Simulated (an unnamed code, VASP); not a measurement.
**Al2O3 in VASP and in the unnamed code**

```xyz
5
Lattice="1.4942 0.8627 5.7168 -1.4942 0.8627 5.7168 0.0000 -1.7253 5.7168" Properties=species:S:1:pos:R:3 pbc="T T T"
Al    0.0430   -0.0745   13.8406
Al   -0.0388    0.0673    5.2591
O    -0.0365    0.0631   16.6677
O     0.0122   -0.0212    7.1672
O     0.0172   -0.0298    3.3199
```

Change from the starting cell: mode 4 frozen in at -0.086 Å, equal normal strain along x and y +0.0000.

Alike in both runs: task single point; functional LDA; k mesh 9 × 9 × 9; occupations gaussian, width 0.05 eV; no spin polarisation.

|  | VASP | unnamed code |
| --- | --- | --- |
| version | VASP 6.6.1 | unnamed code |
| potentials or method | VASP PAW LDA potentials, release 64 (Al, O), cutoff 600 eV | scalar-relativistic, plane waves, PAW |
| valence electrons in the cell | 24 | 24 |

```csv
,VASP,unnamed code,unnamed code less VASP
gap on the k mesh at the Fermi level (eV),4.33,4.33,-0.001
least direct gap on the mesh (eV),4.33,4.33,-0.001
pressure (GPa),0.9,0.3,-0.63
"traceless stress, the component that is largest in VASP (GPa)",1.58,1.38,-0.193
rms of the force components (eV/Å),0.177,0.174,-0.0032
```

The unnamed code warns that its potentials were made for another functional, while VASP's fit it. LDA's correlation is that of Perdew and Zunger in VASP and of Perdew and Wang (1992) in the unnamed code. Atom by atom the forces differ by 0.007 eV/Å (rms over components).

Run times:

- unnamed code: 99 s of wall time on 1 thread of an Arm Neoverse N1, started by `dft run input.yaml --threads 1 --pin off --max-ram 2048MiB --backend cpu --events-out ev --progress --plain --runs-dir out`.

Each time is that of a single run on a shared host, so it is rough. A run may also have computed things that aren't shown. The unnamed code was a development build. These times show the scale of the cost.
